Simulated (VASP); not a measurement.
Here is a VASP 6.6.1 calculation.

Contents of INCAR:

```
SYSTEM = Hf
PREC = Accurate
ENCUT = 520
EDIFF = 1E-8
ISMEAR = 0
SIGMA = 0.1
LREAL = .False.
LASPH = .True.
NELM = 100
ALGO = Normal
ISIF = 2
LWAVE = .False.
LCHARG = .False.
GGA = CA
IBRION = 8
NSW = 1
```

Contents of KPOINTS:

```
Automatic mesh
0
Gamma
  16 16 10
  0 0 0
```

POSCAR

```
Hf
1.0
    2.8196497826      0.0000000000      0.0000000000
   -1.4098248913      2.4418883415      0.0000000000
    0.0000000000      0.0000000000      4.6292342528
Hf
2
Direct
    0.3333333333      0.6666666667      0.2500000000
    0.6666666667      0.3333333333      0.7500000000
```

Potentials or basis: VASP PAW LDA potentials, release 64 (Hf_pv).

The run is started by

```console
$ cat potpaw_LDA.64/Hf_pv/POTCAR > POTCAR
$ mpirun -np 1 vasp_std > vasp.out
```

(1) Estimate the highest phonon frequency at Γ.

Results:

(1) 219 cm⁻¹.

Caveat: the cell stands under pressure or tension, which shifts response properties.

The LDA phonon run behind this took 20 min on one MPI rank of Intel Xeon Platinum 8259CL (Skylake/Cascade Lake). The host was shared with other jobs.
